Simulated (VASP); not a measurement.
Input of a VASP 6.6.1 run:

Contents of POSCAR:

```
TePb
1.0
    0.0000000000      3.2310000000      3.2310000000
    3.2310000000      0.0000000000      3.2310000000
    3.2310000000      3.2310000000      0.0000000000
Te Pb
1 1
Direct
    0.5000000000      0.5000000000      0.5000000000
    0.0000000000      0.0000000000      0.0000000000
```

The input INCAR.step1:

```
SYSTEM = TePb
PREC = Accurate
ENCUT = 400
EDIFF = 1E-5
ISMEAR = 0
SIGMA = 0.01
LREAL = .False.
LASPH = .True.
NELM = 120
ALGO = Normal
ISIF = 2
LWAVE = .True.
GGA = PE
NBANDS = 17
GGA_COMPAT = .False.
```

Contents of INCAR.step2:

```
SYSTEM = TePb
PREC = Accurate
ENCUT = 400
EDIFF = 1E-6
ISMEAR = 0
SIGMA = 0.01
LREAL = .False.
LASPH = .True.
NELM = 120
ALGO = Normal
ISIF = 2
LWAVE = .False.
LCHARG = .True.
GGA = PE
LHFCALC = .True.
AEXX = 0.4
HFSCREEN = 0.20786987370883472
PRECFOCK = Normal
LELF = .True.
LVHAR = .True.
ISTART = 1
NBANDS = 17
GGA_COMPAT = .False.
```

The input KPOINTS:

```
Automatic mesh
0
Gamma
  4 4 4
  0 0 0
```

Potentials or basis: VASP PAW PBE potentials, release 64 (Te, Pb_d).

Run with:

```bash
$ cat potpaw_PBE.64/Te/POTCAR potpaw_PBE.64/Pb_d/POTCAR > POTCAR
$ cp INCAR.step1 INCAR
$ mpirun -np 1 vasp_std > vasp.out
$ cp INCAR.step2 INCAR
$ mpirun -np 1 vasp_std > vasp.out
```

**Question.** Estimate the band gap on the k mesh.

**Answer.** 1.31 eV.

**Question.** Predict the pressure.

**Answer.** 0.3 GPa.

Caveat: the k points lie up to 0.42 Å⁻¹ apart; the PAW data sets were made with another functional, which shifts forces and pressure a little; spin-orbit coupling is left out, which moves the levels of the heavy elements. A k mesh can miss the band edges.

The VASP run behind this (2 atoms in its input) needed 11 min (wall time) on one MPI rank of Intel Xeon (Emerald Rapids). The host was shared, so the time is rough.
